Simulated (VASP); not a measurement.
Here is a VASP 6.6.1 calculation.

Contents of INCAR:

```
ALGO     = Normal         # electronic algorithm
EDIFF    = 1E-7           # SCF threshold, eV
EDIFFG   = -0.04          # ionic threshold
ENCUT    = 600            # plane-wave cutoff, eV
GGA      = PE             # functional
IBRION   = 2              # ionic algorithm
ISIF     = 3              # what is computed and relaxed
ISMEAR   = 0              # smearing method
LASPH    = True           # aspherical terms in the spheres
LCHARG   = False          # write CHGCAR
LREAL    = False          # projectors in reciprocal space
LWAVE    = False          # write WAVECAR
NELM     = 60             # most SCF steps
NSW      = 90             # ionic steps
PREC     = Accurate       # precision mode
SIGMA    = 0.1            # smearing width, eV
```

The input KPOINTS:

```
k-points
0
Gamma
  4 6 4
```

Contents of POSCAR:

```
HfSnO4
1.0
    4.9602313400      0.0000000000      0.0000000000
    0.0000000000      3.3574749700      0.0000000000
    0.0000000000      0.0000000000      5.0416358400
Hf Sn O
1 1 4
Direct
    0.0000000000      0.0000000000      0.0000000000
    0.5000000000      0.5000000000      0.5000000000
    0.2918550100      0.0000000000      0.3210420000
    0.7918550100      0.5000000000      0.1789580000
    0.2081449900      0.5000000000      0.8210420000
    0.7081449900      0.0000000000      0.6789580000
```

Potentials or basis: VASP PAW PBE potentials, release 64 (Hf_pv, Sn_d, O).

Run with:

```bash
$ cat potpaw_PBE.64/Hf_pv/POTCAR potpaw_PBE.64/Sn_d/POTCAR potpaw_PBE.64/O/POTCAR > POTCAR
$ mpirun -np 1 vasp_std > vasp.out
```

Task: Estimate the space group after relaxing (to 0.1 Å).

Result: Cmmm (No. 65).

Task: Predict the relaxed volume.

Result: 12.66 Å³/atom.

Final structure:
```xyz
6
Lattice="4.8466 0.0000 0.0163 0.0000 3.2226 0.0000 0.0168 0.0000 4.8639" Properties=species:S:1:pos:R:3 pbc="T T T"
Hf    0.0000    0.0000    0.0000
Sn    2.4317    1.6113    2.4401
O     1.4767    0.0000    1.4922
O     3.9087    1.6113    0.9517
O     0.9547    1.6113    3.9284
O     3.3867    0.0000    3.3879
```

Run time: the PBE cell relaxation behind this (6 atoms in its input) took 30 min of wall time on one MPI rank of AMD EPYC 9755. The host was shared, so the time is rough.
